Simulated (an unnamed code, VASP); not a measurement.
Two plane-wave programs on V2H

```xyz
3
Lattice="2.2300 -1.5000 0.0000 2.2300 1.5000 0.0000 -0.4275 0.0000 4.4395" Properties=species:S:1:pos:R:3 pbc="T T T"
V     3.0244    0.0000    3.3296
V     1.0081    0.0000    1.1099
H     2.2300    0.0000    0.0000
```

Alike in both runs: task single point; functional PBEsol; k mesh 8 × 8 × 4; occupations gaussian, width 0.1 eV; collinear spin.

|  | VASP | unnamed code |
| --- | --- | --- |
| version | VASP 6.6.1 | unnamed code |
| potentials or method | VASP PAW PBE potentials, release 64 (V_sv, H) | scalar-relativistic, plane waves, PAW |
| plane-wave cutoff (eV) | 520 | 420 |
| valence electrons in the cell | 27 | 27 |

|  | VASP | unnamed code | unnamed code less VASP |
| --- | --- | --- | --- |
| gap on the k mesh at the Fermi level (eV) | none | none | - |
| pressure (GPa) | -8.1 | -8.2 | -0.12 |
| traceless stress, the component that is largest in VASP (GPa) | -8.18 | -8.08 | +0.096 |
| rms of the force components (eV/Å) | 0.874 | 0.867 | -0.0072 |
| net moment per atom (μB) | 0.00 | 0.00 | -0.001 |

VASP's potentials were made for PBE, not for PBEsol. Atom by atom the forces differ by 0.008 eV/Å (rms over components). A gap of «none» marks a metal or a gap that the smearing closes. The unnamed code's warnings: seeded moment not kept.

Time and hardware:

- unnamed code: 13 s of wall time on 1 thread of an Arm Neoverse V1, started by `dft run input.yaml --threads 1 --pin off --max-ram 2560MiB --backend cpu --events-out ev --progress --plain --runs-dir out`.

Each time is that of a single run on a host shared with other jobs, which can slow it. A time includes anything else that the run computed. The unnamed code was a development build.
